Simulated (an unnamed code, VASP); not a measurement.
Ti in VASP and in the unnamed code

```xyz
1
Lattice="-1.6648 1.6648 1.6648 1.6648 -1.6648 1.6648 1.6648 1.6648 -1.6648" Properties=species:S:1:pos:R:3 pbc="T T T"
Ti    0.0000    0.0000    0.0000
```

Alike in both runs: task single point; functional PBE; k mesh 8 × 8 × 8; occupations gaussian, width 0.1 eV; no spin polarisation.

|  | VASP | unnamed code |
| --- | --- | --- |
| version | VASP 6.6.1 | unnamed code |
| potentials or method | VASP PAW PBE potentials, release 64 (Ti_sv), cutoff 500 eV | scalar-relativistic, plane waves, PAW |
| valence electrons in the cell | 12 | 12 |

VASP gave:

| Property | Result |
| --- | --- |
| gap on the k mesh at the Fermi level (eV) | none |
| pressure (GPa) | -6.8 |

Q: Which values does the unnamed code return?

A: gap on the k mesh at the Fermi level (eV): none; pressure (GPa): -6.6.

A gap of «none» marks a metal or a gap that the smearing closes. The functional is the same, so the differences come from potentials, cutoffs and numerics.
